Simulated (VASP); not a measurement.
A run of VASP 6.6.1:

File INCAR:

```
SYSTEM = TiMoSe4
PREC     = Accurate       ! precision mode
ENCUT    = 500            ! plane-wave cutoff, eV
EDIFF    = 1E-7           ! SCF threshold, eV
ISMEAR   = 0              ! smearing method
SIGMA    = 0.1            ! smearing width, eV
LREAL    = .FALSE.        ! projectors in reciprocal space
LASPH    = .TRUE.         ! aspherical terms in the spheres
NELM     = 200            ! most SCF steps
ALGO     = Normal         ! electronic algorithm
ISIF     = 3              ! what is computed and relaxed
LWAVE    = .FALSE.        ! write WAVECAR
LCHARG   = .FALSE.        ! write CHGCAR
ISPIN    = 2              ! spin polarisation
MAGMOM   = 1 -1 0 0 0 0   ! initial moments
LORBIT   = 11             ! projections on sites
LMAXMIX  = 4              ! l up to which the mixer works
GGA      = PE             ! functional
IBRION   = 2              ! ionic algorithm
NSW      = 90             ! ionic steps
EDIFFG   = -0.04          ! ionic threshold
GGA_COMPAT= .FALSE.      
NELMIN   = 4
```

File KPOINTS:

```
Automatic mesh
0
G
  4 4 4
  0 0 0
```

The input POSCAR:

```
TiMoSe4
1.0
    0.0000000000      4.3088511100      4.3088511100
    4.3088511100      0.0000000000      4.3088511100
    4.3088511100      4.3088511100      0.0000000000
Ti Mo Se
1 1 4
Direct
    0.0000000000      0.0000000000      0.0000000000
    0.2500000000      0.2500000000      0.2500000000
    0.6249890000      0.6249890000      0.1250330100
    0.6249890000      0.6249890000      0.6249890000
    0.6249890000      0.1250330100      0.6249890000
    0.1250330100      0.6249890000      0.6249890000
```

Potentials or basis: VASP PAW PBE potentials, release 64 (Ti_sv, Mo_sv, Se).

Run with:

```console
$ cat potpaw_PBE.64/Ti_sv/POTCAR potpaw_PBE.64/Mo_sv/POTCAR potpaw_PBE.64/Se/POTCAR > POTCAR
$ mpirun -np 1 vasp_std > vasp.out
```

Hardware: 1 thread of Oxide Virtual Turin-like Processor, on a shared host.

**Question.** Estimate the wall time of this run.

**Answer.** Run time: 14 min on 1 thread of Oxide Virtual Turin-like Processor, on a shared host, peak memory 0.42 GiB. Counts: scf iterations 76, k points 8, ion steps 4.
